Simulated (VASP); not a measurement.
# Ge16P (a cell with a defect) in VASP: single point with PBEsol

Aim: the single point of Ge16P (a cell with a defect) with PBEsol.

All numbers are computed with VASP 6.6.1; they aren't measurements. Logs are shortened: lines on timing, memory, paths and dates and some standing lists are left out, and cuts for length are marked.

## 1. The cell of the first run

The cell holds a defect, 17 atoms: a = 8.004 Å, b = 8.004 Å, c = 8.004 Å, α = 60.00°, β = 60.00°, γ = 60.00°.

## 2. Single point, PBEsol

Contents of INCAR:

```
PREC = Accurate
ENCUT = 520
EDIFF = 1E-6
ISMEAR = -1
SIGMA = 0.1
LREAL = Auto
LASPH = True
NELM = 60
ALGO = Normal
ISIF = 2
LWAVE = False
LCHARG = False
GGA = PS
NBANDS = 128
```

Contents of KPOINTS:

```
regular mesh
0
Gamma
  2 2 2
```

Contents of POSCAR:

```
Ge16P
1.0
    0.0000000000      5.6600000000      5.6600000000
    5.6600000000      0.0000000000      5.6600000000
    5.6600000000      5.6600000000      0.0000000000
Ge P
16 1
Direct
   -0.0427296820      0.1026943463     -0.0914929329
    0.1216077739     -0.0365547703      0.1905123675
    0.0121996466     -0.2266342756      0.5839134276
    0.1025883392      0.1432597173      0.5451501767
   -0.0659363958      0.6712367491     -0.0194346290
    0.1361925795      0.6004505300      0.1711925795
   -0.0889045936      0.5358657244      0.5227208481
    0.3024204947      0.4327031802      0.7726855124
    0.4146113074      0.0838515901      0.0436219081
    0.6210777385      0.1025265018      0.1648233216
    0.4980212014      0.0149469965      0.5572084806
    0.6925088339      0.0909010601      0.7081625442
    0.5028356890      0.4741077739     -0.0203445230
    0.5963515901      0.6962809187      0.0661749117
    0.6481537102      0.4244787986      0.3863515901
    0.5285777385      0.6358922261      0.6125706714
    0.0348056537      0.2728975265      0.2030918728
```

Potentials or basis: VASP PAW PBE potentials, release 64 (Ge_d, P).

Command:

```console
$ cat potpaw_PBE.64/Ge_d/POTCAR potpaw_PBE.64/P/POTCAR > POTCAR
$ mpirun -np 1 vasp_std > vasp.out
```

OUTCAR:

```text
PREC = Accurate
   ENCUT = 520
   EDIFF = 1E-6
   ISMEAR = -1
   LREAL = Auto
   LASPH = True
   NELM = 60
   ISIF = 2
   GGA = PS

 ion  position               nearest neighbor table
   1  0.957  0.103  0.909-  10 2.44   4 2.44   2 2.66
   2  0.122  0.963  0.191-  17 2.26   9 2.49   3 2.60   1 2.66
   3  0.012  0.773  0.584-   2 2.60   5 2.66   7 2.72  12 2.73   8 2.86
   4  0.103  0.143  0.545-   1 2.44  17 2.64   7 2.67  11 2.84
   5  0.934  0.671  0.981-  14 2.36   6 2.44   3 2.66  17 2.68   8 2.78
   6  0.136  0.600  0.171-   7 2.42   5 2.44  13 2.46
   7  0.911  0.536  0.523-   6 2.42  16 2.54   4 2.67   3 2.72
   8  0.302  0.433  0.773-  16 2.47   9 2.59   5 2.78   3 2.86
   9  0.415  0.084  0.044-  10 2.39  12 2.48   2 2.49  17 2.57   8 2.59  14 2.64
  10  0.621  0.103  0.165-   9 2.39   1 2.44  13 2.47  11 2.59
  11  0.498  0.015  0.557-  10 2.59  16 2.74  12 2.80   4 2.84
  12  0.693  0.091  0.708-   9 2.48  15 2.64   3 2.73  11 2.80
  13  0.503  0.474  0.980-   6 2.46  10 2.47  16 2.49  14 2.70
  14  0.596  0.696  0.066-   5 2.36  15 2.46   9 2.64  13 2.70
  15  0.648  0.424  0.386-  14 2.46  17 2.59  16 2.60  12 2.64
  16  0.529  0.636  0.613-   8 2.47  13 2.49   7 2.54  15 2.60  11 2.74
  17  0.035  0.273  0.203-   2 2.26   9 2.57  15 2.59   4 2.64   5 2.68

  LATTYP: Found a face centered cubic cell.
 ALAT       =    11.3200000000

  Lattice vectors:

 A1 = (   0.0000000000,   5.6600000000,   5.6600000000)
 A2 = (   5.6600000000,   0.0000000000,   5.6600000000)
 A3 = (   5.6600000000,   5.6600000000,   0.0000000000)

Analysis of symmetry for initial positions (statically):
=====================================================================
 Subroutine PRICEL returns:
 Original cell was already a primitive cell.

 Routine SETGRP: Setting up the symmetry group for a
 face centered cubic supercell.

 Subroutine GETGRP returns: Found  1 space group operations
 (whereof  1 operations were pure point group operations)
 out of a pool of 48 trial point group operations.

The static configuration has the point symmetry C_1 .

Analysis of symmetry for dynamics (positions and initial velocities):
=====================================================================
 Subroutine PRICEL returns:
 Original cell was already a primitive cell.

 Routine SETGRP: Setting up the symmetry group for a
 face centered cubic supercell.

 Subroutine GETGRP returns: Found  1 space group operations
 (whereof  1 operations were pure point group operations)
 out of a pool of 48 trial point group operations.

The dynamic configuration has the point symmetry C_1 .

 Subroutine INISYM returns: Found  1 space group operations
 (whereof  1 operations are pure point group operations),
 and found     1 'primitive' translations

----------------------------------------------------------------------------------------

                                     Primitive cell

  volume of cell :     362.6430

  direct lattice vectors                    reciprocal lattice vectors
     0.000000000  5.660000000  5.660000000    -0.088339223  0.088339223  0.088339223
     5.660000000  0.000000000  5.660000000     0.088339223 -0.088339223  0.088339223
     5.660000000  5.660000000  0.000000000     0.088339223  0.088339223 -0.088339223

  length of vectors
     8.004448763  8.004448763  8.004448763     0.153008022  0.153008022  0.153008022

  position of ions in fractional coordinates (direct lattice)
     0.957270318  0.102694346  0.908507067
     0.121607774  0.963445230  0.190512367
     0.012199647  0.773365724  0.583913428
     0.102588339  0.143259717  0.545150177
     0.934063604  0.671236749  0.980565371
     0.136192579  0.600450530  0.171192580
[... 9 lines left out ...]
     0.528577738  0.635892226  0.612570671
     0.034805654  0.272897527  0.203091873

  ion indices of the primitive-cell ions
   primitive index   ion index
                 1           1
                 2           2
                 3           3
                 4           4
                 5           5
                 6           6
[... 9 lines left out ...]
                16          16
                17          17

----------------------------------------------------------------------------------------

 KPOINTS: regular mesh

Automatic generation of k-mesh.
 Grid dimensions read from file:
 generate k-points for:    2    2    2

 Generating k-lattice:

  Cartesian coordinates                     Fractional coordinates (reciprocal lattice)
    -0.044169611  0.044169611  0.044169611     0.500000000  0.000000000  0.000000000
     0.044169611 -0.044169611  0.044169611     0.000000000  0.500000000  0.000000000
     0.044169611  0.044169611 -0.044169611     0.000000000  0.000000000  0.500000000

  Length of vectors
     0.076504011  0.076504011  0.076504011

  Shift w.r.t. Gamma in fractional coordinates (k-lattice)
     0.000000000  0.000000000  0.000000000

 Subroutine IBZKPT returns following result:
 ===========================================

 Found      8 irreducible k-points:

 Following reciprocal coordinates:
            Coordinates               Weight
  0.000000  0.000000  0.000000      1.000000
  0.500000  0.000000  0.000000      1.000000
  0.000000  0.500000  0.000000      1.000000
  0.000000  0.000000  0.500000      1.000000
  0.500000  0.500000  0.500000      1.000000
  0.500000  0.500000  0.000000      1.000000
  0.000000  0.500000  0.500000      1.000000
  0.500000  0.000000  0.500000      1.000000
   k-points           NKPTS =      8   k-points in BZ     NKDIM =      8   number of bands    NBANDS=    128
   number of dos      NEDOS =    301   number of ions     NIONS =     17
   total plane-waves  NPLWV = 216000
   dimension x,y,z NGX =    60 NGY =   60 NGZ =   60
   dimension x,y,z NGXF=   120 NGYF=  120 NGZF=  120
   ions per type =              16   1
   NGX,Y,Z   is equivalent  to a cutoff of  12.46, 12.46, 12.46 a.u.
   NGXF,Y,Z  is equivalent  to a cutoff of  24.92, 24.92, 24.92 a.u.
 SYSTEM =  unknown system
   PREC   = accura    normal or accurate (medium, high low for compatibility)
   ISTART =      0    job   : 0-new  1-cont  2-samecut
   ICHARG =      2    charge: 1-file 2-atom 10-const
   ISPIN  =      1    spin polarized calculation?
   LNONCOLLINEAR =      F non collinear calculations
   LSORBIT =      F    spin-orbit coupling
   LASPH  =      T    aspherical Exc in radial PAW
   ENCUT  =  520.0 eV  38.22 Ry    6.18 a.u.  14.88 14.88 14.88*2*pi/ulx,y,z
   NELM   =     60;   NELMIN=  2; NELMDL= -5     # of ELM steps
   EDIFF  = 0.1E-05   stopping-criterion for ELM
   LREAL  =      T    real-space projection
   EDIFFG = 0.1E-04   stopping-criterion for IOM
   NSW    =      0    number of steps for IOM
   IBRION =     -1    ionic relax: 0-MD 1-quasi-New 2-CG
   NFREE  =      0    steps in history (QN), initial steepest desc. (CG)
   ISIF   =      2    stress and relaxation
   ISYM   =      2    0-nonsym 1-usesym 2-fastsym
   POTIM  = 0.5000    time-step for ionic-motion
   TEBEG  =    0.0;   TEEND  =   0.0 temperature during run
   PSTRESS=    0.0 pullay stress
   NELECT =     229.0000    total number of electrons
   NUPDOWN=      -1.0000    fix difference up-down
   EMIN   =  10.00;   EMAX   =-10.00  energy-range for DOS
   EFERMI =   0.00;   METHOD = LEGACY
   ISMEAR =    -1;   SIGMA  =   0.10  broadening in eV -4-tet -1-fermi 0-gaus
   EFERMI_NEDOS =   21; number of points for ismear=-14 and -15
   IALGO  =     38    algorithm
   IMIX   =      4    mixing-type and parameters
     AMIX     =   0.40;   BMIX     =  1.00
     AMIX_MAG =   1.60;   BMIX_MAG =  1.00
  volume/ion in A,a.u.               =      21.33       143.96
  Fermi-wavevector in a.u.,A,eV,Ry     =   1.404517  2.654152 26.839765  1.972667
  Thomas-Fermi vector in A             =   2.527070
   LORBIT       =      0    0 simple, 1 ext, 2 COOP (PROOUT), +10 PAW based schemes
   GGA     = PS    functional components
   LHFCALC =     F    Hartree Fock is set to
   AEXX    =    0.0000 exact exchange contribution
   IVDW    =     0    specifies the selected vdW correction
   LEPSILON=     F    determine dielectric tensor
   LRPA    =     F    only Hartree local field effects (RPA)
 non-spin polarized calculation
  energy-cutoff  :      520.00
  volume of cell :      362.64
 maximum number of plane-waves:      9841
 NGX is ok and might be reduce to    60

 number of electron     229.0000014 magnetization

 Free energy of the ion-electron system (eV)
  ---------------------------------------------------
  ext. energy  EPLUGINS =         0.00000000
  ---------------------------------------------------
  free energy    TOTEN  =       -77.83591167 eV

  energy without entropy =      -77.58597434  energy(sigma->0) =      -77.71094301

 E-fermi :   5.2069     XC(G=0): -10.5197

 val. band max:        5.1972867065   @ k =   0.5000   0.0000   0.5000
 cond. band min:       5.2799235850   @ k =   0.5000   0.5000   0.5000
 fundamental gap:      0.0826368785
 Fermi energy:         5.2068607195

 k-point     1 :       0.0000    0.0000    0.0000
  band No.  band energies     occupation
      1     -19.5931      2.00000
      2     -19.5773      2.00000
      3     -19.5607      2.00000
      4     -19.5479      2.00000
      5     -19.5315      2.00000
      6     -19.5148      2.00000
[... 118 lines left out ...]
    125       7.2758      0.00000
    126       7.4488      0.00000

 k-point     2 :       0.5000    0.0000    0.0000
  band No.  band energies     occupation
      1     -19.5930      2.00000
      2     -19.5768      2.00000
      3     -19.5604      2.00000
      4     -19.5495      2.00000
      5     -19.5311      2.00000
      6     -19.5173      2.00000
[... 892 lines left out ...]
    125       8.0483      0.00000
    126       8.0642      0.00000
 [bands above 126 left out]

------------------------ aborting loop because EDIFF is reached ----------------------------------------

  FORCE on cell =-STRESS in cart. coord.  units (eV):
  Direction    XX          YY          ZZ          XY          YZ          ZX
  --------------------------------------------------------------------------------------
  -------------------------------------------------------------------------------------
  Total        4.5849931      4.1269697      5.1633558      0.6652383     -0.3102693     -3.5441314
  in kB       20.2567597     18.2331865     22.8119989      2.9390604     -1.3707875    -15.6581737
  external PRESSURE =      20.4339817 kB  Pullay stress =       0.0000000 kB

 VOLUME and BASIS-vectors are now :
 -----------------------------------------------------------------------------
  energy-cutoff  :      520.00
  volume of cell :      362.64
      direct lattice vectors                 reciprocal lattice vectors
     0.000000000  5.660000000  5.660000000    -0.088339223  0.088339223  0.088339223
     5.660000000  0.000000000  5.660000000     0.088339223 -0.088339223  0.088339223
     5.660000000  5.660000000  0.000000000     0.088339223  0.088339223 -0.088339223

 POSITION                                       TOTAL-FORCE (eV/Angst)
 -----------------------------------------------------------------------------------
      5.72340     10.56030      5.99940         0.244375      0.580894     -0.193896
      6.53140      1.76660      6.14140        -1.291521     -0.213961     -1.530041
      7.68220      3.37400      4.44630        -0.146929     -0.315414     -0.456380
      3.89640      3.66620      1.39150        -0.444757     -0.144736      0.461352
      9.34920     10.83680      9.08600        -0.486118      0.311570      0.840439
      4.36750      1.73980      4.16940         0.340742     -0.244333      0.454897
[... 9 lines left out ...]
      7.06630      6.45890      6.59090         0.424973      0.058135      1.348858
      2.69410      1.34650      1.74160         1.850076     -0.255911      0.653601
 -----------------------------------------------------------------------------------
    total drift:                                0.000797     -0.000246     -0.002469

  FREE ENERGIE OF THE ION-ELECTRON SYSTEM (eV)
  ---------------------------------------------------
  free  energy   TOTEN  =       -77.8359116744 eV

  energy  without entropy=      -77.5859743406  energy(sigma->0) =      -77.71094301
```

Run time: 19 min. Hardware: 1 thread of Intel Xeon (Emerald Rapids), shared host; peak memory 0.61 GiB.

What came out:

| Item | Value |
| --- | --- |
| Free energy | -77.8359 eV |
| Pressure | 2.0 GPa |
| Largest force | 2.014 eV/Å |
| Band gap on the k mesh | zero (an odd number of electrons rules out a gap without spin polarisation) |

Forces in eV/Å, atoms in the order of the input:
```
Ge   0.244  0.581 -0.194
Ge  -1.292 -0.214 -1.530
Ge  -0.147 -0.315 -0.456
Ge  -0.445 -0.145  0.461
Ge  -0.486  0.312  0.840
Ge   0.341 -0.244  0.455
Ge   0.548  0.654 -0.220
Ge  -0.195 -0.965 -0.643
Ge  -0.369  0.251 -0.055
Ge   0.729  1.027 -0.082
Ge  -0.379 -0.531 -0.286
Ge  -0.929 -0.312  0.626
Ge   0.391  0.419  0.676
Ge  -0.280 -1.000 -0.976
Ge  -0.007  0.682 -0.618
Ge   0.425  0.058  1.349
P    1.850 -0.256  0.654
```

Caveat: the k points lie up to 0.48 Å⁻¹ apart, too coarse for converged energies and pressures of a metal; the atoms stand as in a frame of molecular dynamics; the PAW data sets were made with another functional, which shifts forces and pressure a little; an odd number of electrons without spin polarisation forces a metal; a magnetic or distorted state may lie lower.

The gap in the log of VASP goes by the Fermi energy; the results here count the filled bands.